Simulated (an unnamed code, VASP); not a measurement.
# Two plane-wave programs on YB6

```
CELL_PARAMETERS angstrom
4.04079 0.00000 0.00000
0.00000 4.04079 0.00000
0.00000 0.00000 4.04079
ATOMIC_POSITIONS crystal
Y 0.00000 0.00000 0.00000
B 0.19900 0.50000 0.50000
B 0.50000 0.19900 0.50000
B 0.80100 0.50000 0.50000
B 0.50000 0.80100 0.50000
B 0.50000 0.50000 0.19900
B 0.50000 0.50000 0.80100
```

Alike in both runs: functional LDA; k mesh 10 × 10 × 10; occupations gaussian, width 0.1 eV; no spin polarisation.

The unnamed code relaxed the structure, and its values are those at the end. VASP's run is a single point on that final structure, the one shown.

|  | VASP | unnamed code |
| --- | --- | --- |
| version | VASP 6.6.1 | unnamed code |
| potentials or method | VASP PAW LDA potentials, release 64 (Y_sv, B) | scalar-relativistic, plane waves, PAW |
| plane-wave cutoff (eV) | 520 | 420 |
| valence electrons in the cell | 29 | 29 |

The unnamed code gave:

```
gap on the k mesh at the Fermi level (eV) : none
pressure (GPa)                            : 0.0
rms of the force components (eV/Å)        : 0.000
```

Question: What did VASP give for the same quantities?

Answer: gap on the k mesh at the Fermi level (eV): none; pressure (GPa): 0.2; rms of the force components (eV/Å): 0.013.

LDA's correlation is that of Perdew and Zunger in VASP and of Perdew and Wang (1992) in the unnamed code. A gap of «none» marks a metal or a gap that the smearing closes.

Cost of the runs:

|  | unnamed code | VASP |
| --- | --- | --- |
| wall time | 20 s | not given |
| run on | 2 threads | 1 core |
| processor | Arm Neoverse V1 | AMD EPYC 9R45 (Zen 5) |
| launch command | `dft run input.yaml --threads 2 --pin off --max-ram 5120MiB --backend cpu --events-out ev --progress --plain --runs-dir out` | `mpirun -np 1 vasp_std > vasp.out` |

Each time is that of a single run on a host shared with other jobs, which can slow it. The unnamed code's time covers its whole relaxation, of 8 steps. The unnamed code was a development build. These times show the scale of the cost.
